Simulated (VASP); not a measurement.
# Mg3Sb2 (P-3m1) in VASP: band structure with PBEsol

Aim: the band structure of Mg3Sb2 with PBEsol.

All numbers are computed with VASP 6.6.1; they aren't measurements. Logs are shortened: lines on timing, memory, paths and dates and some standing lists are left out, and cuts for length are marked.

### 1 The cell of the first run

It takes space group P-3m1 (No. 164, trigonal). The conventional cell has a = 4.582 Å, b = 4.582 Å, c = 7.244 Å, α = 90.00°, β = 90.00°, γ = 120.00°. Sb (site symmetry 3m) has 7 Mg at 2.82 to 3.15 Å within 3.7 Å. Mg (site symmetry -3m) has 6 Sb at 3.15 Å and 6 Mg at 3.77 Å within 4.1 Å. Mg (site symmetry 3m) has 4 Sb at 2.82 to 2.86 Å and 6 Mg at 3.25 to 3.77 Å within 3.8 Å.

### 2 Band structure, PBEsol

INCAR reads:

```
SYSTEM = Mg3Sb2
GGA = PS
ISMEAR = 0
SIGMA = 0.03
LWAVE = .False.
LCHARG = .False.
NBANDS = 33
PREC = Accurate
LASPH = .True.
LREAL = .False.
ALGO = Normal
EDIFF = 1E-7
NELM = 120
GGA_COMPAT = .False.
ENCUT = 500
EFERMI = MIDGAP
```

KPOINTS reads:

```
Automatic mesh
0
Gamma
  7 7 4
  0 0 0
```

KPOINTS_OPT reads:

```
path GMKGALHA,LM,KH
32
line-mode
reciprocal
 0.0000000000  0.0000000000  0.0000000000  G
 0.5000000000  0.0000000000  0.0000000000  M

 0.5000000000  0.0000000000  0.0000000000  M
 0.3333333333  0.3333333333  0.0000000000  K

 0.3333333333  0.3333333333  0.0000000000  K
 0.0000000000  0.0000000000  0.0000000000  G

 0.0000000000  0.0000000000  0.0000000000  G
 0.0000000000  0.0000000000  0.5000000000  A

 0.0000000000  0.0000000000  0.5000000000  A
 0.5000000000  0.0000000000  0.5000000000  L

 0.5000000000  0.0000000000  0.5000000000  L
 0.3333333333  0.3333333333  0.5000000000  H

 0.3333333333  0.3333333333  0.5000000000  H
 0.0000000000  0.0000000000  0.5000000000  A

 0.5000000000  0.0000000000  0.5000000000  L
 0.5000000000  0.0000000000  0.0000000000  M

 0.3333333333  0.3333333333  0.0000000000  K
 0.3333333333  0.3333333333  0.5000000000  H
```

POSCAR reads:

```
Mg3Sb2
1.0
    4.5820000000      0.0000000000      0.0000000000
   -2.2910000000      3.9681284001      0.0000000000
    0.0000000000      0.0000000000      7.2440000000
Sb Mg
2 3
Direct
    0.6666666667      0.3333333333      0.7650000000
    0.3333333333      0.6666666667      0.2350000000
    0.0000000000      0.0000000000      0.0000000000
    0.6666666667      0.3333333333      0.3700000000
    0.3333333333      0.6666666667      0.6300000000
```

Potentials or basis: VASP PAW PBE potentials, release 64 (Sb, Mg).

On the command line:

```console
$ cat potpaw_PBE.64/Sb/POTCAR potpaw_PBE.64/Mg/POTCAR > POTCAR
$ mpirun -np 1 vasp_std > vasp.out
```

OUTCAR:

```text
SYSTEM = Mg3Sb2
   GGA = PS
   ISMEAR = 0
   PREC = Accurate
   LASPH = .True.
   LREAL = .False.
   EDIFF = 1E-7
   NELM = 120
   ENCUT = 500
   EFERMI = MIDGAP

 ion  position               nearest neighbor table
   1  0.667  0.333  0.765-   5 2.82   5 2.82   5 2.82   4 2.86   3 3.15   3 3.15   3 3.15
   2  0.333  0.667  0.235-   4 2.82   4 2.82   4 2.82   5 2.86   3 3.15   3 3.15   3 3.15
   3  0.000  0.000  0.000-   1 3.15   2 3.15   2 3.15   1 3.15   1 3.15   2 3.15
   4  0.667  0.333  0.370-   2 2.82   2 2.82   2 2.82   1 2.86   5 3.25   5 3.25   5 3.25
   5  0.333  0.667  0.630-   1 2.82   1 2.82   1 2.82   2 2.86   4 3.25   4 3.25   4 3.25

  LATTYP: Found a hexagonal cell.
 ALAT       =     4.5820000000
 C/A-ratio  =     1.5809690092

  Lattice vectors:

 A1 = (   4.5820000000,   0.0000000000,   0.0000000000)
 A2 = (  -2.2910000000,   3.9681284001,   0.0000000000)
 A3 = (   0.0000000000,   0.0000000000,   7.2440000000)

Analysis of symmetry for initial positions (statically):
=====================================================================
 Subroutine PRICEL returns:
 Original cell was already a primitive cell.

 Routine SETGRP: Setting up the symmetry group for a
 hexagonal supercell.

 Subroutine GETGRP returns: Found 12 space group operations
 (whereof 12 operations were pure point group operations)
 out of a pool of 24 trial point group operations.

The static configuration has the point symmetry D_3d.

Analysis of symmetry for dynamics (positions and initial velocities):
=====================================================================
 Subroutine PRICEL returns:
 Original cell was already a primitive cell.

 Routine SETGRP: Setting up the symmetry group for a
 hexagonal supercell.

 Subroutine GETGRP returns: Found 12 space group operations
 (whereof 12 operations were pure point group operations)
 out of a pool of 24 trial point group operations.

The dynamic configuration has the point symmetry D_3d.

 Subroutine INISYM returns: Found 12 space group operations
 (whereof 12 operations are pure point group operations),
 and found     1 'primitive' translations

----------------------------------------------------------------------------------------

                                     Primitive cell

  volume of cell :     131.7101

  direct lattice vectors                    reciprocal lattice vectors
     4.582000000  0.000000000  0.000000000     0.218245308  0.126003987  0.000000000
    -2.291000000  3.968128400  0.000000000     0.000000000  0.252007974  0.000000000
     0.000000000  0.000000000  7.244000000     0.000000000  0.000000000  0.138045279

  length of vectors
     4.582000000  4.582000000  7.244000000     0.252007974  0.252007974  0.138045279

  position of ions in fractional coordinates (direct lattice)
     0.666666667  0.333333333  0.765000000
     0.333333333  0.666666667  0.235000000
     0.000000000  0.000000000  0.000000000
     0.666666667  0.333333333  0.370000000
     0.333333333  0.666666667  0.630000000

  ion indices of the primitive-cell ions
   primitive index   ion index
                 1           1
                 2           2
                 3           3
                 4           4
                 5           5

----------------------------------------------------------------------------------------

 KPOINTS: Automatic mesh

Automatic generation of k-mesh.
 Grid dimensions read from file:
 generate k-points for:    7    7    4

 Generating k-lattice:

  Cartesian coordinates                     Fractional coordinates (reciprocal lattice)
     0.031177901  0.018000570  0.000000000     0.142857143  0.000000000  0.000000000
     0.000000000  0.036001139  0.000000000     0.000000000  0.142857143  0.000000000
     0.000000000  0.000000000  0.034511320     0.000000000  0.000000000  0.250000000

  Length of vectors
     0.036001139  0.036001139  0.034511320

  Shift w.r.t. Gamma in fractional coordinates (k-lattice)
     0.000000000  0.000000000  0.000000000

 Subroutine IBZKPT returns following result:
 ===========================================

 Found     28 irreducible k-points:

 Following reciprocal coordinates:
            Coordinates               Weight
  0.000000  0.000000  0.000000      1.000000
  0.142857 -0.000000  0.000000      6.000000
  0.285714 -0.000000  0.000000      6.000000
  0.428571 -0.000000  0.000000      6.000000
  0.142857  0.142857  0.000000      6.000000
  0.285714  0.142857  0.000000     12.000000
[... 16 lines left out ...]
  0.285714 -0.000000  0.500000      6.000000
  0.428571 -0.000000  0.500000      6.000000
 [... further k-points ...]
   k-points           NKPTS =     28   k-points in BZ     NKDIM =     28   number of bands    NBANDS=     33
   number of dos      NEDOS =    301   number of ions     NIONS =      5
   total plane-waves  NPLWV =  69984
   dimension x,y,z NGX =    36 NGY =   36 NGZ =   54
   dimension x,y,z NGXF=    72 NGYF=   72 NGZF=  108
   ions per type =               2   3
   NGX,Y,Z   is equivalent  to a cutoff of  13.06, 13.06, 12.39 a.u.
   NGXF,Y,Z  is equivalent  to a cutoff of  26.12, 26.12, 24.79 a.u.
 SYSTEM =  Mg3Sb2
   PREC   = accura    normal or accurate (medium, high low for compatibility)
   ISTART =      0    job   : 0-new  1-cont  2-samecut
   ICHARG =      2    charge: 1-file 2-atom 10-const
   ISPIN  =      1    spin polarized calculation?
   LNONCOLLINEAR =      F non collinear calculations
   LSORBIT =      F    spin-orbit coupling
   LASPH  =      T    aspherical Exc in radial PAW
   ENCUT  =  500.0 eV  36.75 Ry    6.06 a.u.   8.35  8.35 13.21*2*pi/ulx,y,z
   NELM   =    120;   NELMIN=  2; NELMDL= -5     # of ELM steps
   EDIFF  = 0.1E-06   stopping-criterion for ELM
   LREAL  =      F    real-space projection
   EDIFFG = 0.1E-05   stopping-criterion for IOM
   NSW    =      0    number of steps for IOM
   IBRION =     -1    ionic relax: 0-MD 1-quasi-New 2-CG
   NFREE  =      0    steps in history (QN), initial steepest desc. (CG)
   ISIF   =      2    stress and relaxation
   ISYM   =      2    0-nonsym 1-usesym 2-fastsym
   POTIM  = 0.5000    time-step for ionic-motion
   TEBEG  =    0.0;   TEEND  =   0.0 temperature during run

   SCALEE = 1.0000    scale energy and forces
   PSTRESS=    0.0 pullay stress
   NELECT =      16.0000    total number of electrons
   NUPDOWN=      -1.0000    fix difference up-down
   EMIN   =  10.00;   EMAX   =-10.00  energy-range for DOS
   EFERMI =   0.00;   METHOD = MIDGAP
   ISMEAR =     0;   SIGMA  =   0.03  broadening in eV -4-tet -1-fermi 0-gaus
   EFERMI_NEDOS =   21; number of points for ismear=-14 and -15
   IALGO  =     38    algorithm
   IMIX   =      4    mixing-type and parameters
     AMIX     =   0.40;   BMIX     =  1.00
     AMIX_MAG =   1.60;   BMIX_MAG =  1.00
  volume/ion in A,a.u.               =      26.34       177.76
  Fermi-wavevector in a.u.,A,eV,Ry     =   0.810790  1.532171  8.944205  0.657381
  Thomas-Fermi vector in A             =   1.920030
   LORBIT       =      0    0 simple, 1 ext, 2 COOP (PROOUT), +10 PAW based schemes
   GGA     = PS    functional components
   LHFCALC =     F    Hartree Fock is set to
   AEXX    =    0.0000 exact exchange contribution
   IVDW    =     0    specifies the selected vdW correction
   LEPSILON=     F    determine dielectric tensor
   LRPA    =     F    only Hartree local field effects (RPA)

   CSHIFT  =0.1000    complex shift for real part using Kramers Kronig

   OMEGAMAX=  -1.0    maximum frequency
 non-spin polarized calculation
 Gauss-broadening in eV      SIGMA  =   0.03
  energy-cutoff  :      500.00
  volume of cell :      131.71
 maximum number of plane-waves:      3417
 NGX is ok and might be reduce to    36
   NGX = 17   NGY = 17   NGZ = 27

 number of electron      15.9999999 magnetization

 Free energy of the ion-electron system (eV)
  ---------------------------------------------------
  ext. energy  EPLUGINS =         0.00000000
  ---------------------------------------------------
  free energy    TOTEN  =       -16.11310997 eV

  energy without entropy =      -16.11310997  energy(sigma->0) =      -16.11310997

 E-fermi :   4.4190     XC(G=0):  -8.8620

 val. band max:        4.2463391020   @ k =   0.0000   0.0000   0.0000
 cond. band min:       4.5916800099   @ k =   0.0000   0.4286   0.2500
 fundamental gap:      0.3453409079
 Fermi energy:         4.4190095559

 k-point     1 :       0.0000    0.0000    0.0000
  band No.  band energies     occupation
      1      -5.9780      2.00000
      2      -4.7648      2.00000
      3      -0.5972      2.00000
      4       3.2130      2.00000
      5       3.2130      2.00000
      6       3.9316      2.00000
[... 12 lines left out ...]
     19       9.7521      0.00000
     20       9.7521      0.00000

 k-point     2 :       0.1429   -0.0000    0.0000
  band No.  band energies     occupation
      1      -5.8406      2.00000
      2      -4.6856      2.00000
      3      -0.4221      2.00000
      4       2.0985      2.00000
      5       2.8557      2.00000
      6       2.8674      2.00000
[... 12 lines left out ...]
     19      10.6071      0.00000
     20      10.8346      0.00000

 k-point     3 :       0.2857   -0.0000    0.0000
  band No.  band energies     occupation
      1      -5.4645      2.00000
      2      -4.5181      2.00000
      3       0.0720      2.00000
      4       0.6740      2.00000
      5       1.5393      2.00000
      6       2.3668      2.00000
[... 12 lines left out ...]
     19      11.8064      0.00000
     20      12.1295      0.00000

 k-point     4 :       0.4286   -0.0000    0.0000
  band No.  band energies     occupation
      1      -5.0087      2.00000
      2      -4.4668      2.00000
      3      -0.2130      2.00000
      4       0.6684      2.00000
      5       0.8755      2.00000
      6       2.0728      2.00000
[... 429 lines left out ...]
 k-point    23 :       0.2857   -0.0000    0.5000
  band No.  band energies     occupation
      1      -5.0579      2.00000
      2      -5.0483      2.00000
      3       0.3679      2.00000
      4       0.6046      2.00000
      5       2.2822      2.00000
      6       2.6128      2.00000
[... 12 lines left out ...]
     19      10.7379      0.00000
     20      11.1026      0.00000

 k-point    24 :       0.4286   -0.0000    0.5000
  band No.  band energies     occupation
      1      -4.7555      2.00000
      2      -4.7252      2.00000
      3      -0.4187      2.00000
      4      -0.1677      2.00000
      5       2.5454      2.00000
      6       2.5981      2.00000
[... 12 lines left out ...]
     19      11.8690      0.00000
     20      12.2567      0.00000

 [... further k-points ...]

 [bands above 20 left out]

------------------------ aborting loop because EDIFF is reached ----------------------------------------

  FORCE on cell =-STRESS in cart. coord.  units (eV):
  Direction    XX          YY          ZZ          XY          YZ          ZX
  --------------------------------------------------------------------------------------
  -------------------------------------------------------------------------------------
  Total       -0.4933697     -0.4933697      0.0637987     -0.0000000      0.0000000      0.0000000
  in kB       -6.0015550     -6.0015550      0.7760736     -0.0000000      0.0000000      0.0000000
  external PRESSURE =      -3.7423455 kB  Pullay stress =       0.0000000 kB

 VOLUME and BASIS-vectors are now :
 -----------------------------------------------------------------------------
  energy-cutoff  :      500.00
  volume of cell :      131.71
      direct lattice vectors                 reciprocal lattice vectors
     4.582000000  0.000000000  0.000000000     0.218245308  0.126003987  0.000000000
    -2.291000000  3.968128400  0.000000000     0.000000000  0.252007974  0.000000000
     0.000000000  0.000000000  7.244000000     0.000000000  0.000000000  0.138045279

 POSITION                                       TOTAL-FORCE (eV/Angst)
 -----------------------------------------------------------------------------------
      2.29100      1.32271      5.54166         0.000000     -0.000000      0.475346
     -0.00000      2.64542      1.70234        -0.000000      0.000000     -0.475346
      0.00000      0.00000      0.00000         0.000000     -0.000000      0.000000
      2.29100      1.32271      2.68028         0.000000      0.000000     -0.162561
     -0.00000      2.64542      4.56372         0.000000     -0.000000      0.162561
 -----------------------------------------------------------------------------------
    total drift:                               -0.000000     -0.000000      0.000000

  FREE ENERGIE OF THE ION-ELECTRON SYSTEM (eV)
  ---------------------------------------------------
  free  energy   TOTEN  =       -16.1131099658 eV

  energy  without entropy=      -16.1131099658  energy(sigma->0) =      -16.11310997
```

Run time: 6.1 min. Hardware: 1 thread of AMD EPYC 9R45 (Zen 5), shared host; peak memory 0.32 GiB.

What came out:

| Item | Value |
| --- | --- |
| Free energy | -16.1131 eV |
| Pressure | -0.4 GPa |
| Largest force | 0.475 eV/Å |
| Band gap on the k mesh | 0.35 eV (least direct gap 1.12 eV) |
| Band gap along the path | 0.25 eV (least direct gap 1.12 eV) |

Forces on the atoms (eV/Å):
```
Sb   0.000  0.000  0.475
Sb   0.000  0.000 -0.475
Mg   0.000  0.000  0.000
Mg   0.000  0.000 -0.163
Mg   0.000  0.000  0.163
```

Levels at the corners of the path, in eV from the valence-band top:
| point | band 6 | band 7 | band 8 | band 9 | band 10 | band 11 |
| --- | --- | --- | --- | --- | --- | --- |
| Γ | -0.31 | -0.31 | 0.00 | 1.12 | 1.31 | 3.13 |
| M | -2.21 | -2.18 | -0.82 | 0.53 | 2.03 | 2.09 |
| M | -2.21 | -2.18 | -0.82 | 0.53 | 2.03 | 2.09 |
| K | -2.48 | -2.48 | -2.44 | 0.25 | 4.19 | 4.51 |
| K | -2.48 | -2.48 | -2.44 | 0.25 | 4.19 | 4.51 |
| Γ | -0.31 | -0.31 | 0.00 | 1.12 | 1.31 | 3.13 |
| Γ | -0.31 | -0.31 | 0.00 | 1.12 | 1.31 | 3.13 |
| A | -0.77 | -0.60 | -0.60 | 1.82 | 1.93 | 2.83 |
| A | -0.77 | -0.60 | -0.60 | 1.82 | 1.93 | 2.83 |
| L | -1.65 | -1.61 | -1.48 | 0.50 | 1.36 | 1.83 |
| L | -1.65 | -1.61 | -1.48 | 0.50 | 1.36 | 1.83 |
| H | -3.33 | -0.94 | -0.94 | 1.92 | 1.92 | 2.49 |
| H | -3.33 | -0.94 | -0.94 | 1.92 | 1.92 | 2.49 |
| A | -0.77 | -0.60 | -0.60 | 1.82 | 1.93 | 2.83 |
| L | -1.65 | -1.61 | -1.48 | 0.50 | 1.36 | 1.83 |
| M | -2.21 | -2.18 | -0.82 | 0.53 | 2.03 | 2.09 |
| K | -2.48 | -2.48 | -2.44 | 0.25 | 4.19 | 4.51 |
| H | -3.33 | -0.94 | -0.94 | 1.92 | 1.92 | 2.49 |

Caveat: the PAW data sets were made with another functional, which shifts forces and pressure a little; spin-orbit coupling is left out, which moves the levels of the heavy elements; the mesh misses the band edges, which the band path finds closer together.
